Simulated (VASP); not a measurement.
# MgH4 (I4/mmm) in VASP: a series of runs

MgH4 is run at these levels: PBE; tasks: single point, relaxation of cell and atoms.

Everything below comes from runs of VASP 6.6.1. Logs are shortened: lines on timing, memory, paths and dates and some standing lists are left out, and cuts for length are marked.

## (1) The cell of the first run

Symmetry: I4/mmm, No. 139, tetragonal system. The conventional cell has a = 4.122 Å, b = 4.122 Å, c = 5.801 Å, α = 90.00°, β = 90.00°, γ = 90.00°. Mg (site symmetry 4/mmm) has 6 H at 2.06 to 2.53 Å within 2.7 Å. H (site symmetry 4mm) has 1 H at 0.74 Å within 1.0 Å. H (site symmetry mmm) has 2 Mg at 2.06 Å and 4 H at 2.09 Å within 2.7 Å.

## (2) Single point, PBE (atoms taken out, then relaxed in part)

Input file INCAR:

```
SYSTEM = MgH4
ALGO     = Normal         ! electronic algorithm
EDIFF    = 1E-7           ! SCF threshold, eV
ENCUT    = 520            ! plane-wave cutoff, eV
GGA      = PE             ! functional
ISIF     = 2              ! what is computed and relaxed
ISMEAR   = 0              ! smearing method
LASPH    = .True.         ! aspherical terms in the spheres
LCHARG   = .False.        ! write CHGCAR
LREAL    = .False.        ! projectors in reciprocal space
LWAVE    = .False.        ! write WAVECAR
NBANDS   = 11             ! bands
NELM     = 100            ! most SCF steps
PREC     = Accurate       ! precision mode
SIGMA    = 0.1            ! smearing width, eV
```

Input file KPOINTS:

```
k-points
0
Gamma
  12 12 12
  0 0 0
```

Input file POSCAR:

```
MgH4
1.0
   -2.0607970817      2.0607970817      2.9002619116
    2.0607970817     -2.0607970817      2.9002619116
    2.0607970817      2.0607970817     -2.9002619116
Mg H
1 4
Direct
    0.0000000000      0.0000000000      0.0000000000
    0.4365926907      0.4365926907      0.0000000000
    0.5634073093      0.5634073093      0.0000000000
    0.5000000000      0.0000000000      0.5000000000
    0.0000000000      0.5000000000      0.5000000000
```

Potentials or basis: VASP PAW PBE potentials, release 64 (Mg, H).

Run with:

```bash
> cat potpaw_PBE.64/Mg/POTCAR potpaw_PBE.64/H/POTCAR > POTCAR
> mpirun -np 1 vasp_std > vasp.out
```

OUTCAR:

```text
SYSTEM = MgH4
   EDIFF = 1E-7
   ENCUT = 520
   GGA = PE
   ISIF = 2
   ISMEAR = 0
   LASPH = .True.
   LREAL = .False.
   NELM = 100
   PREC = Accurate

 ion  position               nearest neighbor table
   1  0.000  0.000  0.000-   4 2.06   5 2.06   5 2.06   4 2.06
   2  0.437  0.437  0.000-   3 0.74
   3  0.563  0.563  0.000-   2 0.74
   4  0.500  0.000  0.500-   1 2.06   1 2.06
   5  0.000  0.500  0.500-   1 2.06   1 2.06

  LATTYP: Found a body centered tetragonal cell.
 ALAT       =     4.1215941634
 C/A-ratio  =     1.4073495820

  Lattice vectors:

 A1 = (  -2.0607970817,   2.0607970817,   2.9002619116)
 A2 = (   2.0607970817,  -2.0607970817,   2.9002619116)
 A3 = (   2.0607970817,   2.0607970817,  -2.9002619116)

Analysis of symmetry for initial positions (statically):
=====================================================================
 Subroutine PRICEL returns:
 Original cell was already a primitive cell.

 Routine SETGRP: Setting up the symmetry group for a
 body centered tetragonal supercell.

 Subroutine GETGRP returns: Found 16 space group operations
 (whereof 16 operations were pure point group operations)
 out of a pool of 16 trial point group operations.

The static configuration has the point symmetry D_4h.

Analysis of symmetry for dynamics (positions and initial velocities):
=====================================================================
 Subroutine PRICEL returns:
 Original cell was already a primitive cell.

 Routine SETGRP: Setting up the symmetry group for a
 body centered tetragonal supercell.

 Subroutine GETGRP returns: Found 16 space group operations
 (whereof 16 operations were pure point group operations)
 out of a pool of 16 trial point group operations.

The dynamic configuration has the point symmetry D_4h.

 Subroutine INISYM returns: Found 16 space group operations
 (whereof 16 operations are pure point group operations),
 and found     1 'primitive' translations

----------------------------------------------------------------------------------------

                                     Primitive cell

  volume of cell :      49.2683

  direct lattice vectors                    reciprocal lattice vectors
    -2.060797082  2.060797082  2.900261912     0.000000000  0.242624567  0.172398223
[... 102 lines left out ...]
   PSTRESS=    0.0 pullay stress
   NELECT =       6.0000    total number of electrons
   NUPDOWN=      -1.0000    fix difference up-down
   EMIN   =  10.00;   EMAX   =-10.00  energy-range for DOS
   EFERMI =   0.00;   METHOD = LEGACY
   ISMEAR =     0;   SIGMA  =   0.10  broadening in eV -4-tet -1-fermi 0-gaus
   EFERMI_NEDOS =   21; number of points for ismear=-14 and -15
   IALGO  =     38    algorithm
   IMIX   =      4    mixing-type and parameters
     AMIX     =   0.40;   BMIX     =  1.00
     AMIX_MAG =   1.60;   BMIX_MAG =  1.00
  volume/ion in A,a.u.               =       9.85        66.50
  Fermi-wavevector in a.u.,A,eV,Ry     =   0.811464  1.533445  8.959084  0.658474
  Thomas-Fermi vector in A             =   1.920828
   LORBIT       =      0    0 simple, 1 ext, 2 COOP (PROOUT), +10 PAW based schemes
   GGA     = PE    functional components
   LHFCALC =     F    Hartree Fock is set to
   AEXX    =    0.0000 exact exchange contribution
   IVDW    =     0    specifies the selected vdW correction
   LEPSILON=     F    determine dielectric tensor
   LRPA    =     F    only Hartree local field effects (RPA)
 non-spin polarized calculation
 Gauss-broadening in eV      SIGMA  =   0.10
  energy-cutoff  :      520.00
  volume of cell :       49.27
 maximum number of plane-waves:      1363
   NGX = 15   NGY = 15   NGZ = 15

 number of electron       5.9999999 magnetization

 Free energy of the ion-electron system (eV)
  ---------------------------------------------------
  ext. energy  EPLUGINS =         0.00000000
  ---------------------------------------------------
  free energy    TOTEN  =       -13.23874423 eV

  energy without entropy =      -13.23780471  energy(sigma->0) =      -13.23827447

 E-fermi :  -0.1281     XC(G=0):  -7.7596

 val. band max:       -0.1306924891   @ k =  -0.4167   0.4167   0.4167
 cond. band min:      -0.1246439147   @ k =  -0.0833   0.0833   0.0000
 fundamental gap:      0.0060485743
 Fermi energy:        -0.1281460153

 k-point     1 :       0.0000    0.0000    0.0000
  band No.  band energies     occupation
      1      -8.6955      2.00000
      2      -1.8828      2.00000
      3       0.0382      0.01862
      4       5.7540      0.00000
      5       6.7672      0.00000
      6       6.7672      0.00000
      7       6.9572      0.00000
      8       8.8696      0.00000
      9       8.8696      0.00000
     10       9.6452      0.00000
     11      10.7603      0.00000
[... 309 lines left out ...]
 k-point    24 :      -0.4167    0.1667    0.0000
  band No.  band energies     occupation
      1      -7.5298      2.00000
      2      -3.2305      2.00000
      3      -1.2264      2.00000
      4       2.5255      0.00000
      5       4.2738      0.00000
      6       7.4627      0.00000
      7       7.6380      0.00000
      8       8.7564      0.00000
      9       9.6408      0.00000
     10      12.7348      0.00000
     11      13.1997      0.00000

 [... further k-points ...]

------------------------ aborting loop because EDIFF is reached ----------------------------------------

  FORCE on cell =-STRESS in cart. coord.  units (eV):
  Direction    XX          YY          ZZ          XY          YZ          ZX
  --------------------------------------------------------------------------------------
  -------------------------------------------------------------------------------------
  Total       -0.0715978     -0.0715978     -0.0744783      0.0000000      0.0000000      0.0000000
  in kB       -2.3283182     -2.3283182     -2.4219927      0.0000000      0.0000000      0.0000000
  external PRESSURE =      -2.3595430 kB  Pullay stress =       0.0000000 kB

 VOLUME and BASIS-vectors are now :
 -----------------------------------------------------------------------------
  energy-cutoff  :      520.00
  volume of cell :       49.27
      direct lattice vectors                 reciprocal lattice vectors
    -2.060797082  2.060797082  2.900261912     0.000000000  0.242624567  0.172398223
     2.060797082 -2.060797082  2.900261912     0.242624567  0.000000000  0.172398223
     2.060797082  2.060797082 -2.900261912     0.242624567  0.242624567  0.000000000

 POSITION                                       TOTAL-FORCE (eV/Angst)
 -----------------------------------------------------------------------------------
      0.00000      0.00000      0.00000        -0.000000     -0.000000     -0.000000
      0.00000      0.00000      2.53247         0.000000      0.000000      0.006867
      0.00000      0.00000      3.26806         0.000000      0.000000     -0.006867
      0.00000      2.06080      0.00000        -0.000000     -0.000000     -0.000000
      2.06080      0.00000      0.00000        -0.000000     -0.000000     -0.000000
 -----------------------------------------------------------------------------------
    total drift:                               -0.000000      0.000000      0.000000

  FREE ENERGIE OF THE ION-ELECTRON SYSTEM (eV)
  ---------------------------------------------------
  free  energy   TOTEN  =       -13.2387442259 eV

  energy  without entropy=      -13.2378047102  energy(sigma->0) =      -13.23827447
```

OSZICAR:

```text
N       E                     dE             d eps       ncg     rms          rms(c)
DAV:   1    -0.254235717565E+01   -0.25424E+01   -0.23570E+03  3650   0.406E+02
DAV:   2    -0.142778163575E+02   -0.11735E+02   -0.11108E+02  4357   0.636E+01
DAV:   3    -0.148181025329E+02   -0.54029E+00   -0.53975E+00  4587   0.130E+01
DAV:   4    -0.148198575018E+02   -0.17550E-02   -0.17549E-02  4117   0.793E-01
DAV:   5    -0.148198722077E+02   -0.14706E-04   -0.14706E-04  4374   0.712E-02    0.650E+00
DAV:   6    -0.136383112796E+02    0.11816E+01   -0.93642E-01  4142   0.351E+00    0.333E+00
DAV:   7    -0.132313657607E+02    0.40695E+00   -0.13393E+00  4257   0.474E+00    0.628E-01
DAV:   8    -0.132402486021E+02   -0.88828E-02   -0.68510E-02  3904   0.125E+00    0.270E-01
DAV:   9    -0.132392610007E+02    0.98760E-03   -0.16382E-02  4102   0.514E-01    0.162E-01
DAV:  10    -0.132386975745E+02    0.56343E-03   -0.20987E-03  4106   0.205E-01    0.280E-02
DAV:  11    -0.132387492739E+02   -0.51699E-04   -0.18628E-04  4117   0.663E-02    0.158E-02
DAV:  12    -0.132387454197E+02    0.38542E-05   -0.10344E-05  4204   0.173E-02    0.732E-03
DAV:  13    -0.132387442593E+02    0.11603E-05   -0.53537E-06  3968   0.106E-02    0.699E-04
DAV:  14    -0.132387442259E+02    0.33424E-07   -0.25229E-07  3876   0.306E-03
   1 F= -.13238744E+02 E0= -.13238274E+02  d E =-.939516E-03
```

stdout:

```text
POSCAR found type information on POSCAR MgH
 POSCAR found :  2 types and       5 ions
 scaLAPACK will be used
 LDA part: xc-table for (Slater+PW92), standard interpolation
 POSCAR, INCAR and KPOINTS ok, starting setup
 FFT: planning ... GRIDC
 FFT: planning ... GRID_SOFT
 FFT: planning ... GRID
 WAVECAR not read
 entering main loop
```

Run time: 2 min. Hardware: 1 thread of Intel Xeon 8259CL, shared host; peak memory 0.24 GiB.

What came out:

```yaml
Free_energy: -13.2387 eV
Pressure: -0.2 GPa
Largest_force: 0.007 eV/Å
Band_gap_on_the_k_mesh: zero (bands 3 and 4 overlap by 0.40 eV)
```

Forces in eV/Å, atoms in the order of the input:
```
Mg   0.000  0.000  0.000
H    0.000  0.000  0.007
H    0.000  0.000 -0.007
H    0.000  0.000  0.000
H    0.000  0.000  0.000
```

Caveat: the cell differs from its parent crystal (atoms taken out, then relaxed in part).

## (3) Relaxation of cell and atoms, PBE (atoms taken out)

Input file INCAR:

```
SYSTEM = MgH4
PREC     = Accurate       ! precision mode
ENCUT    = 600            ! plane-wave cutoff, eV
EDIFF    = 1E-6           ! SCF threshold, eV
ISMEAR   = 0              ! smearing method
SIGMA    = 0.1            ! smearing width, eV
LREAL    = .False.        ! projectors in reciprocal space
LASPH    = .True.         ! aspherical terms in the spheres
NELM     = 100            ! most SCF steps
ALGO     = Normal         ! electronic algorithm
ISIF     = 3              ! what is computed and relaxed
LWAVE    = .False.        ! write WAVECAR
LCHARG   = .False.        ! write CHGCAR
GGA      = PE             ! functional
IBRION   = 2              ! ionic algorithm
NSW      = 90             ! ionic steps
EDIFFG   = -0.025         ! ionic threshold
```

Input file KPOINTS:

```
regular mesh
0
Gamma
  12 12 12
  0 0 0
```

Input file POSCAR:

```
MgH4
1.0
   -1.9081782115      1.9081782115      6.5888099254
    1.9081782115     -1.9081782115      6.5888099254
    1.9081782115      1.9081782115     -6.5888099254
Mg H
1 4
Direct
    0.0000000000      0.0000000000      0.0000000000
    0.1399649357      0.1399649357      0.0000000000
    0.8600350643      0.8600350643      0.0000000000
    0.5000000000      0.0000000000      0.5000000000
    0.0000000000      0.5000000000      0.5000000000
```

Potentials or basis: VASP PAW PBE potentials, release 64 (Mg, H).

Run with:

```bash
> cat potpaw_PBE.64/Mg/POTCAR potpaw_PBE.64/H/POTCAR > POTCAR
> mpirun -np 1 vasp_std > vasp.out
```

It took 13 min on 1 thread of Intel Xeon 8259CL, shared host; peak memory 0.59 GiB.

Results (log left out):

- Free energy: -10.0290 eV
- Relaxed volume: 19.14 Å³/atom
- Relaxed cell: a = 7.110 Å, b = 7.110 Å, c = 7.110 Å, α = 148.88°, β = 148.88°, γ = 44.59°
- Space group after relaxing (to 0.1 Å): I4/mmm (No. 139)
- Energy gained by relaxing: 0.1 meV/atom
- Ionic steps: 2
- Pressure after relaxing: -0.1 GPa
- Largest force after relaxing: 0.009 eV/Å
- Band gap on the k mesh: zero (bands 3 and 4 overlap by 0.76 eV)

Forces on the atoms (eV/Å):
```
Mg   0.000  0.000  0.000
H    0.000  0.000  0.009
H    0.000  0.000 -0.009
H    0.000  0.000  0.000
H    0.000  0.000  0.000
```

Stress tensor (GPa, compression positive):
```
-0.06  0.00  0.00
 0.00 -0.06  0.00
 0.00  0.00 -0.17
```

The path:
```csv
step,energy change (eV),largest force (eV/Å),pressure (GPa),volume (Å³)
1,0.0000,0.0081,-0.15,95.96
2,-0.0003,0.0085,-0.10,95.71
```

Final structure:
```xyz
5
Lattice="-1.9072 1.9072 6.5786 1.9072 -1.9072 6.5786 1.9072 1.9072 -6.5786" Properties=species:S:1:pos:R:3 pbc="T T T"
Mg    1.9072    1.9072   -6.5786
H     0.0000    0.0000    1.8411
H     0.0000    0.0000   11.3160
H     0.0000    1.9072    0.0000
H     1.9072    0.0000    0.0000
```

Levels at points of the mesh, in eV from the Fermi level:
```tsv
k point	band 1	band 2	band 3	band 4	band 5	band 6	band 7
(0.00, 0.00, 0.00)	-4.48	-0.82	0.32	0.54	7.67	8.13	8.13
(0.50, 0.00, 0.00)	-2.96	-1.81	-0.54	0.83	6.47	7.96	9.33
(0.50, 0.50, 0.00)	-1.37	-1.36	-0.88	-0.14	6.14	6.77	7.62
(0.50, 0.50, 0.50)	-4.44	-1.22	0.54	0.79	7.79	8.07	8.07
```

Caveat: the cell differs from its parent crystal (atoms taken out).

The gap in the log of VASP goes by the Fermi energy; the results here count the filled bands.